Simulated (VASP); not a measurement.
KBr: single point with r2SCAN

The system is KBr.

```
CELL_PARAMETERS angstrom
0.00000 3.53944 3.29250
3.53944 0.00000 3.29250
3.53944 3.53944 0.00000
ATOMIC_POSITIONS crystal
K 0.00000 0.00000 0.00000
Br 0.50000 0.50000 0.50000
```

This cell differs from its parent crystal: strain +0.0750 x Voigt [1, 1, 0, 0, 0, 0].

```json
{
  "Program": "VASP 6.6.1",
  "Task": "single point",
  "Functional": "r2SCAN",
  "Potentials or basis": "VASP PAW PBE potentials, release 64 (K_sv, Br)",
  "Cutoff": "520 eV",
  "k mesh": "6 × 6 × 6",
  "Occupations": "gaussian, width 0.05 eV",
  "Spin": "no spin polarisation",
  "Dipole correction": "no",
  "Further INCAR settings": "ALGO = Normal; EDIFF = 1e-07; NBANDS = 15"
}
```

```
Pressure               : -1.4 GPa
Band gap on the k mesh : 4.71 eV
```

Stress tensor (GPa, compression positive):
```
-1.82  0.00  0.00
 0.00 -1.82  0.00
 0.00  0.00 -0.46
```

Levels at points of the mesh, in eV from the valence-band top:
```csv
k point,band 5,band 6,band 7,band 8,band 9,band 10,band 11,band 12
"(0.00, 0.00, 0.00)",-11.88,0.00,0.00,0.00,4.71,8.07,8.07,8.47
"(0.50, 0.00, 0.00)",-11.66,-0.93,-0.24,-0.24,6.82,8.31,10.10,10.14
"(0.50, 0.50, 0.00)",-11.92,-0.64,-0.29,-0.29,6.40,7.62,9.62,10.07
"(0.50, 0.00, 0.50)",-11.90,-0.70,-0.24,-0.19,6.53,7.49,9.22,9.92
```

Wall time 110 s on 1 thread of AMD EPYC 9R45 96-Core Processor (Zen 5) (shared host), peak memory 0.21 GiB.

Caveat: the cell differs from its parent crystal (strain +0.0750 x Voigt [1, 1, 0, 0, 0, 0]); the PAW data sets were made with another functional, which shifts forces and pressure a little.
